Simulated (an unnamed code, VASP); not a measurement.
## Two plane-wave programs on LiF

POSCAR

```
LiF
1.0
    2.5472084227      0.0000000000      0.0000000000
    0.0000000000      2.5162584438      0.0000000000
    0.0000000000      0.0000000000      2.5162584438
Li F
1 1
Direct
    0.0000000000      0.0000000000      0.0000000000
    0.5000000000      0.5000000000      0.5000000000
```

INCAR.step1

```
SYSTEM = LiF
ALGO     = Normal         ! electronic algorithm
EDIFF    = 1E-5           ! SCF threshold, eV
ENCUT    = 520            ! plane-wave cutoff, eV
GGA      = PE             ! functional
ISIF     = 2              ! what is computed and relaxed
ISMEAR   = 0              ! smearing method
KPAR     = 2            
LASPH    = .TRUE.         ! aspherical terms in the spheres
LCHARG   = .FALSE.        ! write CHGCAR
LREAL    = .FALSE.        ! projectors in reciprocal space
LWAVE    = .TRUE.         ! write WAVECAR
NBANDS   = 12             ! bands
NELM     = 60             ! most SCF steps
PREC     = Accurate       ! precision mode
SIGMA    = 0.01           ! smearing width, eV
```

The input INCAR.step2:

```
SYSTEM = LiF
ALGO     = Normal         ! electronic algorithm
EDIFF    = 1E-6           ! SCF threshold, eV
ENCUT    = 520            ! plane-wave cutoff, eV
GGA      = PE             ! functional
HFSCREEN = 0.2079         ! screening, 1/A
ISIF     = 2              ! what is computed and relaxed
ISMEAR   = 0              ! smearing method
ISTART   = 1            
KPAR     = 2            
LASPH    = .TRUE.         ! aspherical terms in the spheres
LCHARG   = .FALSE.        ! write CHGCAR
LHFCALC  = .TRUE.         ! exact exchange
LREAL    = .FALSE.        ! projectors in reciprocal space
LWAVE    = .FALSE.        ! write WAVECAR
NBANDS   = 12             ! bands
NELM     = 60             ! most SCF steps
PREC     = Accurate       ! precision mode
PRECFOCK = Normal       
SIGMA    = 0.01           ! smearing width, eV
```

File KPOINTS:

```
k-points
0
G
  8 8 8
  0 0 0
```

Input for the unnamed code:

```yaml
crystal:
  lattice:
    - [2.5472084227, 0.0, 0.0]
    - [0.0, 2.5162584438, 0.0]
    - [0.0, 0.0, 2.5162584438]
  atoms:
    - { symbol: Li, position: [0.0, 0.0, 0.0] }
    - { symbol: F, position: [0.5, 0.5, 0.5] }
kpoints:
  mp_grid: { grid: [8, 8, 8] }
  band_path:
    path:
      - [0.0, 0.0, 0.0]
      - [0.0, 0.5, 0.0]
      - [0.5, 0.5, 0.0]
      - [0.5, 0.5, 0.5]
      - [0.5, 0.0, 0.5]
    npoints: 1
hamiltonian:
  xc: hse06
scf:
  occupations: { method: fixed }
  n_extra_bands: 4
output:
  forces: true
  stress: true
  eigenvalues: true
```

Change from the starting cell: uniaxial_x strain +1.2%.

Alike in both runs: task single point; functional HSE06; k mesh 8 × 8 × 8; no spin polarisation.

|  | VASP | unnamed code |
| --- | --- | --- |
| version | VASP 6.6.1 | unnamed code |
| potentials or method | VASP PAW PBE potentials, release 64 (Li_sv, F) | plane waves, PAW |
| plane-wave cutoff (eV) | 520 | 420 |
| occupations | gaussian, width 0.01 eV | fixed |
| valence electrons in the cell | 10 | 10 |

```tsv
	VASP	unnamed code	unnamed code less VASP
gap on the k mesh at the Fermi level (eV)	10.03	10.02	-0.004
```

The unnamed code's warnings: stress exchange threshold loose, stress scf threshold loose.

Noted on VASP's run: the cutoff is under 1.25 times that of the potentials, so the pressure is a little rough.

Run times:

|  | unnamed code | VASP |
| --- | --- | --- |
| wall time | 144 s | not given |
| run on | 4 threads | 2 cores (one MPI rank each) |
| processor | not recorded | Intel Xeon Platinum 8488C (Sapphire Rapids) |
| launch command | `dft run input.yaml --threads 4 --pin off --max-ram 3686MiB --backend cpu --events-out ev --progress --plain --runs-dir out` | `mpirun -np 2 vasp_std > vasp.out` |

Each run was timed once on a host shared with other jobs, which can slow it. A time includes anything else that the run computed. The unnamed code was a development build. These times show the scale of the cost.
